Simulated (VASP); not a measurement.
Here is a VASP 6.6.1 calculation.

File INCAR:

```
PREC = Accurate
ENCUT = 520
EDIFF = 1E-6
ISMEAR = 0
SIGMA = 0.1
LREAL = F
LASPH = T
NELM = 60
ALGO = Normal
ISIF = 2
LWAVE = F
LCHARG = F
GGA = PE
NBANDS = 26
```

File KPOINTS:

```
Automatic mesh
0
Gamma
  10 10 8
```

File POSCAR:

```
CoSi2
1.0
    2.6799390584      2.6799390584      0.0000000000
   -2.6799390584      2.6799390584      0.0000000000
    0.0000000000      0.0000000000      5.3598781167
Co Si
2 4
Direct
    0.0000000000      0.0000000000      0.0000000000
    0.5000000000      0.5000000000      0.5000000000
    0.0000000000      0.5000000000      0.7500000000
    0.5000000000      0.0000000000      0.7500000000
    0.5000000000      0.0000000000      0.2500000000
    0.0000000000      0.5000000000      0.2500000000
```

Potentials or basis: VASP PAW PBE potentials, release 64 (Co, Si).

Launch:

```console
$ cat potpaw_PBE.64/Co/POTCAR potpaw_PBE.64/Si/POTCAR > POTCAR
$ mpirun -np 1 vasp_std > vasp.out
```

Problem. Predict the pressure.

Solution. -0.1 GPa.

Problem. What does it give for the band gap on the k mesh?

Solution. Zero (bands 17 and 18 overlap by 3.04 eV).

Caveat: the run has no spin polarisation. Spin polarisation is off, so any magnetic state and its effect on volume and gap are missing.

Timing: the PBE single point behind this (6 atoms in its input) took 80 s of wall time on one MPI rank of Intel Xeon 6975P-C (Granite Rapids). The host was shared, so the time is rough.
